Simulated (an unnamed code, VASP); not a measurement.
One calculation of InSb3, two programs

```xyz
4
Lattice="0.0000 3.6621 3.6621 3.6621 0.0000 3.6621 3.6621 3.6621 0.0000" Properties=species:S:1:pos:R:3 pbc="T T T"
In    0.0000    0.0000    0.1125
Sb    1.8310    1.8310    1.8310
Sb    5.4931    5.4931    5.4931
Sb    3.6621    3.6621    3.6621
```

Alike in both runs: task single point; functional PBEsol; dispersion D3(BJ); k mesh 12 × 12 × 12; occupations gaussian, width 0.15 eV; no spin polarisation.

|  | VASP | unnamed code |
| --- | --- | --- |
| version | VASP 6.6.1 | unnamed code |
| potentials or method | VASP PAW PBE potentials, release 64 (In_d, Sb) | scalar-relativistic, plane waves, PAW |
| plane-wave cutoff (eV) | 520 | 420 |
| valence electrons in the cell | 28 | 58 |

|  | VASP | unnamed code | unnamed code less VASP |
| --- | --- | --- | --- |
| gap on the k mesh at the Fermi level (eV) | none | none | - |
| pressure (GPa) | 0.4 | 0.4 | -0.02 |
| traceless stress, the component that is largest in VASP (GPa) | -0.06 | -0.06 | +0.001 |
| rms of the force components (eV/Å) | 0.128 | 0.127 | -0.0010 |

VASP's potentials were made for PBE, not for PBEsol. Atom by atom the forces differ by 0.001 eV/Å (rms over components). A gap of «none» marks a metal or a gap that the smearing closes. VASP's potentials hold 28 valence electrons a cell and the unnamed code's 58, so a difference there can come from the potentials and not from the codes.

Neither program's run includes spin-orbit coupling.

How long it took:

- unnamed code: 21 s of wall time on 1 thread of an AMD EPYC 9R45 (Zen 5), started by `dft run input.yaml --threads 1 --pin off --max-ram 2560MiB --backend cpu --events-out ev --progress --plain --runs-dir out`.

Each run was timed once on a host shared with other jobs, which can slow it. A time includes anything else that the run computed. The unnamed code was a development build. These times show the scale of the cost.
